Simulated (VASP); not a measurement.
A run of VASP 6.6.1 is set up as follows.

POSCAR

```
Ba
1.0
    0.0000000000      3.2326650000      3.2326650000
    3.2326650000      0.0000000000      3.2326650000
    3.2326650000      3.2326650000      0.0000000000
Ba
1
Direct
    0.0000000000      0.0000000000      0.0000000000
```

Contents of INCAR.step1:

```
  PREC = Accurate
  ENCUT = 600
  ISMEAR = -1
  SIGMA = 0.1
  LREAL = False
  LASPH = True
  NELM = 100
  GGA = PE
  ALGO = Normal
  EDIFF = 1E-4
  LWAVE = True
  LCHARG = False
```

The input INCAR.step2:

```
  PREC = Accurate
  ENCUT = 600
  EDIFF = 1E-6
  ISMEAR = -1
  SIGMA = 0.1
  LREAL = False
  LASPH = True
  NELM = 100
  ALGO = Normal
  ISIF = 3
  LWAVE = False
  LCHARG = False
  METAGGA = R2SCAN
  LMIXTAU = True
  IBRION = 2
  NSW = 80
  EDIFFG = -0.01
  PSTRESS = 200.0
  ISTART = 1
```

Contents of KPOINTS:

```
regular mesh
0
Gamma
  7 7 7
```

Potentials or basis: VASP PAW PBE potentials, release 64 (Ba_sv).

The run is started by

```bash
$ cat potpaw_PBE.64/Ba_sv/POTCAR > POTCAR
$ cp INCAR.step1 INCAR
$ mpirun -np 1 vasp_std > vasp.out
$ cp INCAR.step2 INCAR
$ mpirun -np 1 vasp_std > vasp.out
```

Task: What does it give for the relaxed volume?

Result: 28.23 Å³/atom.

Task: Predict the relaxed cell.

Result: a = 3.418 Å, b = 3.418 Å, c = 3.418 Å, α = 60.00°, β = 60.00°, γ = 60.00°.

Step by step:
```
step  energy change (eV)  largest force (eV/Å)  pressure (GPa)  volume (Å³)
   1              0.0000                0.0000            0.04        67.56
   2              9.2980                0.0000          300.12        14.15
   3              0.1786                0.0000            3.55        48.75
   4              0.4255                0.0000            6.89        40.90
   5              1.2687                0.0000           17.89        29.11
   6              1.4153                0.0000           20.87        27.90
   7              1.3426                0.0000           19.39        28.47
   8              1.3433                0.0000           19.40        28.47
   9              1.3452                0.0000           19.43        28.45
  10              1.3452                0.0000           19.44        28.45
  11              1.3453                0.0000           19.44        28.45
  12              1.3453                0.0000           19.43        28.45
  13              1.3455                0.0000           19.43        28.45
  14              1.3458                0.0000           19.42        28.45
  15              1.3465                0.0000           19.56        28.44
  16              1.3479                0.0000           19.48        28.43
  17              1.3506                0.0000           19.54        28.41
  18              1.3560                0.0000           19.64        28.36
  19              1.3670                0.0000           19.88        28.28
  20              1.3723                0.0000           19.98        28.23
```

Caveat: the cell is relaxed towards a set pressure, so the run minimises the enthalpy, not the energy; the volume moved by over 15 % at a fixed basis, so the end points are rough; the PAW data sets were made with another functional, which shifts forces and pressure a little.

Time and hardware: the r2SCAN cell relaxation behind this took 16 min of wall time on one MPI rank of Intel Xeon Platinum 8259CL (Skylake/Cascade Lake). The host was shared, so the time is rough.
